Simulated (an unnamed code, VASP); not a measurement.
## One calculation of IrC3, two programs

The input INCAR:

```
ALGO     = Normal         # electronic algorithm
EDIFF    = 1E-7           # SCF threshold, eV
EDIFFG   = -0.04          # ionic threshold
ENCUT    = 600            # plane-wave cutoff, eV
GGA      = PE             # functional
IBRION   = 2              # ionic algorithm
ISIF     = 3              # what is computed and relaxed
ISMEAR   = 0              # smearing method
LASPH    = T              # aspherical terms in the spheres
LCHARG   = F              # write CHGCAR
LREAL    = F              # projectors in reciprocal space
LWAVE    = F              # write WAVECAR
NELM     = 100            # most SCF steps
NSW      = 90             # ionic steps
PREC     = Accurate       # precision mode
SIGMA    = 0.1            # smearing width, eV
```

The input KPOINTS:

```
k-points
0
Gamma
  6 6 6
```

POSCAR

```
IrC3
1.0
   -2.2590288800      2.2590288800      2.2590288800
    2.2590288800     -2.2590288800      2.2590288800
    2.2590288800      2.2590288800     -2.2590288800
Ir C
1 3
Direct
    0.0000000000      0.0000000000      0.0000000000
    0.0000000000      0.5000000000      0.5000000000
    0.5000000000      0.0000000000      0.5000000000
    0.5000000000      0.5000000000      0.0000000000
```

Input for the unnamed code:

```yaml
crystal:
  lattice:
    - [-2.25902888, 2.25902888, 2.25902888]
    - [2.25902888, -2.25902888, 2.25902888]
    - [2.25902888, 2.25902888, -2.25902888]
  atoms:
    - { symbol: Ir, position: [0.0, 0.0, 0.0] }
    - { symbol: C, position: [0.0, 0.5, 0.5] }
    - { symbol: C, position: [0.5, 0.0, 0.5] }
    - { symbol: C, position: [0.5, 0.5, 0.0] }
basis:
  ecutwfc: 420
kpoints:
  mp_grid: { grid: [6, 6, 6] }
hamiltonian:
  xc: pbe
scf:
  occupations: { method: gaussian, width: 0.1 }
  lower_state_search: "off"
output:
  forces: true
  stress: true
  eigenvalues: true
relax:
  adjacent_minimum: "off"
  f_tol: 0.04
  max_steps: 70
  cell: { stress_tol: 0.4 }
```

Alike in both runs: task relaxation of cell and atoms; functional PBE; k mesh 6 × 6 × 6; occupations gaussian, width 0.1 eV; no spin polarisation.

|  | VASP | unnamed code |
| --- | --- | --- |
| version | VASP 6.6.1 | unnamed code |
| potentials or method | VASP PAW PBE potentials, release 64 (Ir, C), cutoff 600 eV | scalar-relativistic, plane waves, PAW |
| valence electrons in the cell | 21 | 29 |

```tsv
	VASP	unnamed code	unnamed code less VASP
gap on the k mesh at the Fermi level, each at its own relaxed structure (eV)	none	none	-
relaxed volume (Å³/atom)	8.96	8.93	-0.028
relaxed cell length with the largest relative difference (Å)	3.598	3.594	-0.0037
```

A gap of «none» marks a metal or a gap that the smearing closes. VASP's potentials hold 21 valence electrons a cell and the unnamed code's 29, so a difference there can come from the potentials and not from the codes.

Neither program's run includes spin-orbit coupling. Noted on VASP's run: the volume moved by over 15 %.

Time and hardware:

- unnamed code: 3.7 s of wall time on 1 thread of an Intel Xeon 6975P-C (Granite Rapids), started by `dft run input.yaml --threads 1 --pin off --max-ram 2048MiB --backend cpu --events-out ev --progress --plain --runs-dir out`.

Each time is that of a single run on a host shared with other jobs, which can slow it. The unnamed code's time covers its whole relaxation, of 6 steps. The unnamed code was a development build.
